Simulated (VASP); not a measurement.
Write the native input for VASP 6.6.1 that does the following.

```
Task                   : relaxation of cell and atoms
Functional             : PBE
Potentials or basis    : VASP PAW PBE potentials, release 64 (Tl_d, Pt, N)
Cutoff                 : 600 eV
k mesh                 : 4 × 4 × 2
Occupations            : gaussian, width 0.15 eV
Spin                   : no spin polarisation
Dipole correction      : no
Further INCAR settings : ALGO = Normal; EDIFF = 1e-07; IBRION = 2; EDIFFG = -0.08; NSW = 36; ISIF = 3
```

The structure of TlPtN lies in POSCAR:

```
TlPtN
1.0
    3.2396554100      0.0000000000      0.0000000000
    0.0000000000      3.2396554100      0.0000000000
    0.0000000000      0.0000000000      6.3538559800
Tl Pt N
1 1 1
Direct
    0.5000000000      0.5000000000      0.5000000000
    0.5000000000      0.5000000000      0.0000000000
    0.0000000000      0.0000000000      0.0000000000
```

The cell was generated, and may not be a known phase.

These files were run (other wordings do the same):

INCAR

```
SYSTEM = TlPtN
  PREC = Accurate
  ENCUT = 600
  EDIFF = 1E-7
  ISMEAR = 0
  SIGMA = 0.15
  LREAL = .False.
  LASPH = .True.
  NELM = 120
  ALGO = Normal
  ISIF = 3
  LWAVE = .False.
  LCHARG = .False.
  GGA = PE
  IBRION = 2
  NSW = 36
  EDIFFG = -0.08
  GGA_COMPAT = .False.
  NELMIN = 4
```

KPOINTS

```
regular mesh
0
Gamma
  4 4 2
  0 0 0
```

Potentials or basis: VASP PAW PBE potentials, release 64 (Tl_d, Pt, N).

Command:

```console
$ cat potpaw_PBE.64/Tl_d/POTCAR potpaw_PBE.64/Pt/POTCAR potpaw_PBE.64/N/POTCAR > POTCAR
$ mpirun -np 1 vasp_std > vasp.out
```

It gave:

| Property | Result |
| --- | --- |
| Relaxed volume | 19.14 Å³/atom |
| Relaxed cell | a = 2.963 Å, b = 2.963 Å, c = 6.540 Å, α = 90.00°, β = 90.00°, γ = 90.00° |
| Space group after relaxing (to 0.1 Å) | P4/mmm (No. 123) |
| Energy gained by relaxing | 260.8 meV/atom |
| Ionic steps | 9 |
| Pressure after relaxing | 0.0 GPa |
| Band gap on the k mesh | zero (bands 14 and 15 overlap by 2.31 eV) |

Caveat: the k points lie up to 0.53 Å⁻¹ apart in the final cell, too coarse for converged energies and pressures of a metal; spin-orbit coupling is left out, which moves the levels of the heavy elements.

Run time: 2.5 min on 1 thread of Intel(R) Xeon(R) Processor (Emerald Rapids), on a shared host, peak memory 0.22 GiB.
